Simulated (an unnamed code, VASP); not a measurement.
# Two plane-wave programs on BaTe

The input INCAR:

```
PREC = Accurate
ENCUT = 520
EDIFF = 1E-7
ISMEAR = -1
SIGMA = 0.02
LREAL = False
LASPH = True
NELM = 60
ALGO = Normal
ISIF = 2
LWAVE = False
LCHARG = False
GGA = PE
NBANDS = 15
```

File KPOINTS:

```
Automatic mesh
0
Gamma
  6 6 6
```

Contents of POSCAR:

```
BaTe
1.0
    0.0000000000      3.5333946272      3.5333946272
    3.5333946272      0.0000000000      3.5333946272
    3.5333946272      3.5333946272      0.0000000000
Ba Te
1 1
Direct
    0.0000000000      0.0000000000      0.0000000000
    0.5000000000      0.5000000000      0.5000000000
```

Input for the unnamed code:

```yaml
crystal:
  lattice:
    - [0.0, 3.5333946272, 3.5333946272]
    - [3.5333946272, 0.0, 3.5333946272]
    - [3.5333946272, 3.5333946272, 0.0]
  atoms:
    - { symbol: Ba, position: [0.0, 0.0, 0.0] }
    - { symbol: Te, position: [0.5, 0.5, 0.5] }
kpoints:
  mp_grid: { grid: [6, 6, 6] }
  band_path:
    path:
      - [[0.0, 0.0, 0.0], [0.5, 0.0, 0.5], [0.625, 0.25, 0.625]]
      - [[0.375, 0.375, 0.75], [0.0, 0.0, 0.0], [0.5, 0.5, 0.5], [0.5, 0.25, 0.75], [0.5, 0.0, 0.5]]
    npoints: 10
hamiltonian:
  xc: pbe
scf:
  occupations: { method: fermi_dirac, width: 0.02 }
  n_extra_bands: 4
output:
  forces: true
  stress: true
  eigenvalues: true
```

Alike in both runs: task single point; functional PBE; k mesh 6 × 6 × 6; occupations fermi-dirac, width 0.02 eV; no spin polarisation.

```csv
,VASP,unnamed code
version,VASP 6.6.1,unnamed code
potentials or method,"VASP PAW PBE potentials, release 64 (Ba_sv, Te)","plane waves, PAW"
plane-wave cutoff (eV),520,420
valence electrons in the cell,16,26
```

The unnamed code gave:

```
gap on the k mesh at the Fermi level (eV) : 1.66
pressure (GPa)                            : 0.0
```

Q: Which values does VASP return?

A: gap on the k mesh at the Fermi level (eV): 1.58; pressure (GPa): 0.3.

VASP's potentials hold 16 valence electrons a cell and the unnamed code's 26, so a difference there can come from the potentials and not from the codes.

Spin-orbit coupling is off throughout.

Cost of the runs:

- unnamed code: 1.5 s of wall time on 2 threads of an AMD EPYC 7R13 (Zen 3), started by `dft run input.yaml --threads 2 --pin off --max-ram 29491MiB --backend cpu --events-out ev --progress --plain --runs-dir out`.

Each run was timed once on a shared host, so it is rough. A time includes anything else that the run computed. The unnamed code was a development build.
